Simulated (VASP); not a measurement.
# LiNbO3 in VASP: notebook

LiNbO3 is run at these levels: PBE; tasks: single point.

All numbers are computed with VASP 6.6.1; they aren't measurements. Logs are shortened: lines on timing, memory, paths and dates and some standing lists are left out, and cuts for length are marked.

### Step 1. The cell of the first run

The typed cell holds 80 atoms: a = 11.101 Å, b = 11.101 Å, c = 11.101 Å, α = 55.75°, β = 55.75°, γ = 55.75°.

### Step 2. Single point, PBE

The input, INCAR:

```
SYSTEM = LiNbO3
ALGO     = Normal         ! electronic algorithm
EDIFF    = 1E-6           ! SCF threshold, eV
ENCUT    = 520            ! plane-wave cutoff, eV
GGA      = PE             ! functional
ISIF     = 2              ! what is computed and relaxed
ISMEAR   = -1             ! smearing method
LASPH    = .True.         ! aspherical terms in the spheres
LCHARG   = .False.        ! write CHGCAR
LREAL    = Auto         
LWAVE    = .False.        ! write WAVECAR
NBANDS   = 318            ! bands
NELM     = 60             ! most SCF steps
PREC     = Accurate       ! precision mode
SIGMA    = 0.01           ! smearing width, eV
```

The input, KPOINTS:

```
k-points
0
Gamma
  1 1 1
  0 0 0
```

The input, POSCAR:

```
LiNbO3
1.0
    5.1899002704      2.9963903182      9.3444464955
   -5.1899002704      2.9963903182      9.3444464955
    0.0000000000     -5.9927806363      9.3444464955
Li Nb O
16 16 48
Direct
    0.3590122355      0.3589117714      0.3584222982
    0.1089708615      0.1089322541      0.1083253067
    0.3591018182      0.3587437194      0.8583383164
    0.1090336311      0.1089403021      0.6084703650
    0.3590088375      0.8588347847      0.3583967300
    0.1090519663      0.6088807756      0.1084405516
    0.3590712866      0.8589267621      0.8583405834
    0.1090526601      0.6088357543      0.6083080100
    0.8590200391      0.3589206340      0.3584177448
    0.6089812845      0.1088690549      0.1083691613
    0.8590282420      0.3587801197      0.8583919035
    0.6089695712      0.1088332190      0.6084857999
    0.8590549911      0.8588412110      0.3583594638
    0.6090538697      0.6088542504      0.1084086817
    0.8591175920      0.8588559998      0.8583753980
    0.6090079419      0.6088093424      0.6082848717
    0.4993899430      0.4992741279      0.4988059908
    0.2494628409      0.2492301776      0.2488119298
    0.4994243281      0.4992876190      0.9987804166
    0.2494558141      0.2492266971      0.7487912197
    0.4994641080      0.9992076588      0.4988162508
    0.2494299255      0.7492815347      0.2487871863
    0.4994642532      0.9992032072      0.9988181485
    0.2494673933      0.7492246224      0.7488035353
    0.9994394485      0.4992421348      0.4987966169
    0.7494326097      0.2492372674      0.2488446167
    0.9994834092      0.4992115034      0.9987997489
    0.7494160631      0.2492620539      0.7488105192
    0.9994536499      0.9992430369      0.4988136655
    0.7494616913      0.7492651697      0.2487662393
    0.9994158743      0.9992429918      0.9988323364
    0.7494507024      0.7492428610      0.7488050604
    0.1402775001      0.3207300474      0.4445879652
    0.3209173447      0.4450362548      0.1396516843
    0.4452334322      0.1400204235      0.3203105611
    0.1951927765      0.0707057207      0.3896365439
    0.3903230664      0.1949947029      0.0703081501
    0.0709542505      0.3900807482      0.1945677624
    0.1403230895      0.3206866978      0.9445627039
    0.3208563229      0.4450781642      0.6396112058
    0.4452267227      0.1400652698      0.8202863048
    0.1952069428      0.0707329371      0.8896222915
    0.3902779326      0.1950303932      0.5702628948
    0.0709448148      0.3900267119      0.6945296531
    0.1402769342      0.8207350631      0.4445552574
    0.3208918787      0.9450428457      0.1395891433
    0.4452193930      0.6400970828      0.3202419026
    0.1951811296      0.5707579208      0.3896323861
    0.3902263028      0.6950673150      0.0702557112
    0.0708880163      0.8900223827      0.1945801297
    0.1402186713      0.8207432186      0.9445889385
    0.3208978333      0.9450448072      0.6397158617
    0.4452728118      0.6400721902      0.8202207266
    0.1952520173      0.5707067926      0.8896108547
    0.3902626346      0.6950698641      0.5702312256
    0.0709331191      0.8900542847      0.6946052768
    0.6402123948      0.3207553314      0.4446014381
    0.8209589708      0.4450029805      0.1396946848
    0.9452012015      0.1400496888      0.3203161521
    0.6952080007      0.0706971261      0.3896605104
    0.8902957907      0.1950310593      0.0703008472
    0.5709327799      0.3900846223      0.1945893947
    0.6402566053      0.3207479915      0.9445585905
    0.8209078850      0.4450295032      0.6395902668
    0.9451555063      0.1401157929      0.8203216168
    0.6951960577      0.0707380059      0.8896732798
    0.8902155587      0.1950320345      0.5702885611
    0.5708752530      0.3900797897      0.6945829059
    0.6402762762      0.8206958135      0.4445891560
    0.8208812149      0.9450415661      0.1396180721
    0.9452457380      0.6401005785      0.3202386729
    0.6951661441      0.5707848467      0.3896273899
    0.8902636403      0.6950249250      0.0702773083
    0.5709179685      0.8900470299      0.1945786126
    0.6402623362      0.8206660340      0.9446408945
    0.8209346254      0.9449700238      0.6397086289
    0.9452816228      0.6399948984      0.8202620233
    0.6952056614      0.5707293842      0.8896469964
    0.8902310919      0.6949965851      0.5703098547
    0.5709018910      0.8901181947      0.6946245405
```

Potentials or basis: VASP PAW PBE potentials, release 64 (Li_sv, Nb_sv, O).

Started as:

```sh
$ cat potpaw_PBE.64/Li_sv/POTCAR potpaw_PBE.64/Nb_sv/POTCAR potpaw_PBE.64/O/POTCAR > POTCAR
$ mpirun -np 1 vasp_gam > vasp.out
```

OUTCAR:

```text
SYSTEM = LiNbO3
   EDIFF = 1E-6
   ENCUT = 520
   GGA = PE
   ISIF = 2
   ISMEAR = -1
   LASPH = .True.
   LREAL = Auto
   NELM = 60
   PREC = Accurate

 ion  position               nearest neighbor table
   1  0.359  0.359  0.358-  48 2.09  43 2.09  62 2.09  34 2.25  33 2.25  35 2.25
   2  0.109  0.109  0.108-  39 2.09  59 2.09  46 2.09  61 2.25  42 2.25  50 2.25
   3  0.359  0.359  0.858-  68 2.09  37 2.09  54 2.09  41 2.25  39 2.25  40 2.25
   4  0.109  0.109  0.608-  33 2.09  65 2.09  52 2.09  67 2.25  56 2.25  36 2.25
   5  0.359  0.859  0.358-  55 2.09  36 2.09  74 2.09  45 2.25  47 2.25  46 2.25
   6  0.109  0.609  0.108-  71 2.09  51 2.09  34 2.09  38 2.25  73 2.25  54 2.25
[... 72 lines left out ...]
  79  0.890  0.695  0.570-  32 1.88  13 2.09  25 2.17   8 2.25
  80  0.571  0.890  0.695-  32 1.88   7 2.09  21 2.17  12 2.25

  LATTYP: Found a trigonal (rhomboedric) cell.
 ALAT       =    11.1009954537
 COS(alpha) =     0.5628563531

  Lattice vectors:

 A1 = (   5.1899002704,   2.9963903182,   9.3444464955)
 A2 = (  -5.1899002704,   2.9963903182,   9.3444464955)
 A3 = (   0.0000000000,  -5.9927806363,   9.3444464955)

Analysis of symmetry for initial positions (statically):
=====================================================================
 Subroutine PRICEL returns:
 Original cell was already a primitive cell.

 Routine SETGRP: Setting up the symmetry group for a
 trigonal (rhombohedral) supercell.

 Subroutine GETGRP returns: Found  1 space group operations
 (whereof  1 operations were pure point group operations)
 out of a pool of 12 trial point group operations.

The static configuration has the point symmetry C_1 .

Analysis of symmetry for dynamics (positions and initial velocities):
=====================================================================
 Subroutine PRICEL returns:
 Original cell was already a primitive cell.

 Routine SETGRP: Setting up the symmetry group for a
 trigonal (rhombohedral) supercell.

 Subroutine GETGRP returns: Found  1 space group operations
 (whereof  1 operations were pure point group operations)
 out of a pool of 12 trial point group operations.

The dynamic configuration has the point symmetry C_1 .

 Subroutine INISYM returns: Found  1 space group operations
 (whereof  1 operations are pure point group operations),
 and found     1 'primitive' translations

----------------------------------------------------------------------------------------

                                     Primitive cell

  volume of cell :     871.8911

  direct lattice vectors                    reciprocal lattice vectors
     5.189900270  2.996390318  9.344446495     0.096340965  0.055622482  0.035671811
    -5.189900270  2.996390318  9.344446495    -0.096340965  0.055622482  0.035671811
     0.000000000 -5.992780636  9.344446495     0.000000000 -0.111244964  0.035671811

  length of vectors
    11.100995454 11.100995454 11.100995454     0.116824313  0.116824313  0.116824313

  position of ions in fractional coordinates (direct lattice)
     0.359012236  0.358911771  0.358422298
     0.108970861  0.108932254  0.108325307
     0.359101818  0.358743719  0.858338316
     0.109033631  0.108940302  0.608470365
     0.359008837  0.858834785  0.358396730
     0.109051966  0.608880776  0.108440552
[... 72 lines left out ...]
     0.890231092  0.694996585  0.570309855
     0.570901891  0.890118195  0.694624541

[... 100 lines left out ...]

  Shift w.r.t. Gamma in fractional coordinates (k-lattice)
     0.000000000  0.000000000  0.000000000

 Subroutine IBZKPT returns following result:
 ===========================================

 Found      1 irreducible k-points:

 Following reciprocal coordinates:
            Coordinates               Weight
  0.000000  0.000000  0.000000      1.000000
   k-points           NKPTS =      1   k-points in BZ     NKDIM =      1   number of bands    NBANDS=    318
   number of dos      NEDOS =    301   number of ions     NIONS =     80
   total plane-waves  NPLWV = 592704
   dimension x,y,z NGX =    84 NGY =   84 NGZ =   84
   dimension x,y,z NGXF=   168 NGYF=  168 NGZF=  168
   ions per type =              16  16  48
   NGX,Y,Z   is equivalent  to a cutoff of  12.58, 12.58, 12.58 a.u.
   NGXF,Y,Z  is equivalent  to a cutoff of  25.16, 25.16, 25.16 a.u.
 SYSTEM =  LiNbO3
   PREC   = accura    normal or accurate (medium, high low for compatibility)
   ISTART =      0    job   : 0-new  1-cont  2-samecut
   ICHARG =      2    charge: 1-file 2-atom 10-const
   ISPIN  =      1    spin polarized calculation?
   LNONCOLLINEAR =      F non collinear calculations
   LSORBIT =      F    spin-orbit coupling
   LASPH  =      T    aspherical Exc in radial PAW
   ENCUT  =  520.0 eV  38.22 Ry    6.18 a.u.  20.64 20.64 20.64*2*pi/ulx,y,z
   NELM   =     60;   NELMIN=  2; NELMDL= -5     # of ELM steps
   EDIFF  = 0.1E-05   stopping-criterion for ELM
   LREAL  =      T    real-space projection
   EDIFFG = 0.1E-04   stopping-criterion for IOM
   NSW    =      0    number of steps for IOM
   IBRION =     -1    ionic relax: 0-MD 1-quasi-New 2-CG
   NFREE  =      0    steps in history (QN), initial steepest desc. (CG)
   ISIF   =      2    stress and relaxation
   ISYM   =      2    0-nonsym 1-usesym 2-fastsym
   POTIM  = 0.5000    time-step for ionic-motion
   TEBEG  =    0.0;   TEEND  =   0.0 temperature during run
   PSTRESS=    0.0 pullay stress
   NELECT =     544.0000    total number of electrons
   NUPDOWN=      -1.0000    fix difference up-down
   EMIN   =  10.00;   EMAX   =-10.00  energy-range for DOS
   EFERMI =   0.00;   METHOD = LEGACY
   ISMEAR =    -1;   SIGMA  =   0.01  broadening in eV -4-tet -1-fermi 0-gaus
   EFERMI_NEDOS =   21; number of points for ismear=-14 and -15
   IALGO  =     38    algorithm
   IMIX   =      4    mixing-type and parameters
     AMIX     =   0.40;   BMIX     =  1.00
     AMIX_MAG =   1.60;   BMIX_MAG =  1.00
  volume/ion in A,a.u.               =      10.90        73.55
  Fermi-wavevector in a.u.,A,eV,Ry     =   1.398901  2.643540 26.625577  1.956925
  Thomas-Fermi vector in A             =   2.522014
   LORBIT       =      0    0 simple, 1 ext, 2 COOP (PROOUT), +10 PAW based schemes
   GGA     = PE    functional components
   LHFCALC =     F    Hartree Fock is set to
   AEXX    =    0.0000 exact exchange contribution
   IVDW    =     0    specifies the selected vdW correction
   LEPSILON=     F    determine dielectric tensor
   LRPA    =     F    only Hartree local field effects (RPA)
 non-spin polarized calculation
  energy-cutoff  :      520.00
  volume of cell :      871.89
 maximum number of plane-waves:     11751
 NGX is ok and might be reduce to    84

 number of electron     543.9999999 magnetization

 Free energy of the ion-electron system (eV)
  ---------------------------------------------------
  ext. energy  EPLUGINS =         0.00000000
  ---------------------------------------------------
  free energy    TOTEN  =      -640.04937518 eV

  energy without entropy =     -640.04937518  energy(sigma->0) =     -640.04937518

 E-fermi :   3.5831     XC(G=0): -10.6653

 val. band max:        3.3132133993   @ k =   0.0000   0.0000   0.0000
 cond. band min:       6.9974430098   @ k =   0.0000   0.0000   0.0000
 fundamental gap:      3.6842296106
 Fermi energy:         3.5830786742

 k-point     1 :       0.0000    0.0000    0.0000
  band No.  band energies     occupation
      1     -50.8993      2.00000
      2     -50.8950      2.00000
      3     -50.8949      2.00000
      4     -50.8947      2.00000
      5     -50.8929      2.00000
      6     -50.8928      2.00000
[... 276 lines left out ...]
    283       7.1324      0.00000
    284       7.4476      0.00000
 [bands above 284 left out]

------------------------ aborting loop because EDIFF is reached ----------------------------------------

  FORCE on cell =-STRESS in cart. coord.  units (eV):
  Direction    XX          YY          ZZ          XY          YZ          ZX
  --------------------------------------------------------------------------------------
  -------------------------------------------------------------------------------------
  Total       -1.2302926     -1.2250173      0.2766843      0.0035700      0.0064226     -0.0084125
  in kB       -2.2607720     -2.2510782      0.5084320      0.0065602      0.0118020     -0.0154587
  external PRESSURE =      -1.3344727 kB  Pullay stress =       0.0000000 kB

 VOLUME and BASIS-vectors are now :
 -----------------------------------------------------------------------------
  energy-cutoff  :      520.00
  volume of cell :      871.89
      direct lattice vectors                 reciprocal lattice vectors
     5.189900270  2.996390318  9.344446495     0.096340965  0.055622482  0.035671811
    -5.189900270  2.996390318  9.344446495    -0.096340965  0.055622482  0.035671811
     0.000000000 -5.992780636  9.344446495     0.000000000 -0.111244964  0.035671811

 POSITION                                       TOTAL-FORCE (eV/Angst)
 -----------------------------------------------------------------------------------
      0.00052      0.00323     10.05786         0.001030     -0.001160     -0.003384
      0.00020      0.00375      3.04842         0.001351     -0.001778     -0.002508
      0.00186     -2.99289     14.72857        -0.001812     -0.001952     -0.001867
      0.00048     -2.99329      7.72266         0.001890     -0.002158     -0.004176
     -2.59405      1.50134     14.72909        -0.000043     -0.000905     -0.002442
     -2.59406      1.50135      7.72200         0.000101     -0.001370     -0.003840
[... 72 lines left out ...]
      1.01325      1.33222     20.14231         0.009080      0.000238     -0.011614
     -1.65670      0.21505     20.14331         0.000809      0.010077     -0.013291
 -----------------------------------------------------------------------------------
    total drift:                                0.001086     -0.033371     -0.007159

  FREE ENERGIE OF THE ION-ELECTRON SYSTEM (eV)
  ---------------------------------------------------
  free  energy   TOTEN  =      -640.0493751829 eV

  energy  without entropy=     -640.0493751829  energy(sigma->0) =     -640.04937518
```

It took 11 min on 1 thread of Intel Xeon 6975P-C (Granite Rapids), shared host; peak memory 1.1 GiB.

What came out:

- Free energy: -640.0494 eV
- Largest force: 0.039 eV/Å
- Band gap on the k mesh: 3.68 eV

Forces in eV/Å, atoms in the order of the input:
```
Li   0.001 -0.001 -0.003
Li   0.001 -0.002 -0.003
Li  -0.002 -0.002 -0.002
Li   0.002 -0.002 -0.004
Li   0.000 -0.001 -0.002
Li   0.000 -0.001 -0.004
Li   0.000 -0.002 -0.004
Li  -0.001 -0.002 -0.003
Li   0.000 -0.001 -0.004
Li   0.000 -0.001 -0.003
Li  -0.001 -0.001 -0.002
Li   0.001  0.000 -0.003
Li  -0.001 -0.002 -0.003
Li   0.000 -0.002 -0.003
Li  -0.001 -0.002 -0.004
Li   0.000 -0.001 -0.001
Nb  -0.001  0.003  0.039
Nb   0.000 -0.001  0.037
Nb   0.004  0.001  0.039
Nb  -0.003  0.001  0.038
Nb   0.000  0.000  0.039
Nb   0.002  0.000  0.034
Nb  -0.001  0.000  0.037
Nb  -0.003  0.002  0.039
Nb  -0.005  0.001  0.038
Nb  -0.001  0.000  0.036
Nb  -0.001  0.003  0.037
Nb  -0.002  0.000  0.036
Nb  -0.001 -0.002  0.037
Nb   0.000 -0.003  0.038
Nb   0.000  0.002  0.037
Nb   0.000 -0.001  0.039
O    0.006  0.010 -0.015
O    0.009 -0.005 -0.012
O   -0.011 -0.002 -0.013
O   -0.010 -0.002 -0.008
O    0.007 -0.003 -0.014
O    0.001  0.009 -0.011
O   -0.001  0.008 -0.011
O    0.010 -0.006 -0.012
O   -0.008 -0.003 -0.010
O   -0.007 -0.007 -0.012
O    0.008 -0.003 -0.011
O    0.000  0.008 -0.010
O    0.002  0.008 -0.012
O    0.008 -0.005 -0.010
O   -0.009 -0.004 -0.012
O   -0.008 -0.004 -0.009
O    0.011 -0.003 -0.012
O   -0.002  0.010 -0.009
O    0.003  0.009 -0.012
O    0.010 -0.004 -0.014
O   -0.011 -0.004 -0.012
O   -0.008 -0.006 -0.011
O    0.009 -0.005 -0.011
O   -0.001  0.010 -0.012
O    0.004  0.009 -0.013
O    0.008 -0.005 -0.015
O   -0.010 -0.004 -0.012
O   -0.009 -0.003 -0.009
O    0.008 -0.004 -0.013
O    0.000  0.009 -0.012
O   -0.001  0.008 -0.010
O    0.008 -0.006 -0.013
O   -0.008 -0.002 -0.012
O   -0.007 -0.005 -0.013
O    0.010 -0.003 -0.010
O    0.001  0.010 -0.011
O    0.000  0.008 -0.010
O    0.007 -0.006 -0.011
O   -0.008 -0.005 -0.011
O   -0.005 -0.007 -0.012
O    0.011  0.000 -0.014
O   -0.004  0.010 -0.013
O    0.000  0.010 -0.010
O    0.008 -0.003 -0.011
O   -0.010 -0.005 -0.011
O   -0.008 -0.006 -0.011
O    0.009  0.000 -0.012
O    0.001  0.010 -0.013
```

Levels at points of the mesh, in eV from the valence-band top:
```csv
k point,band 270,band 271,band 272,band 273,band 274,band 275
"(0.00, 0.00, 0.00)",-0.19,0.00,0.00,3.68,3.68,3.77
```

Caveat: the k points lie up to 0.73 Å⁻¹ apart; the cutoff is under 1.25 times the usual one of these potentials, so pressure, stress and relaxed cells hold a basis-set (Pulay) error. A k mesh can miss the band edges.

(Part 1 of 2 ends here.)
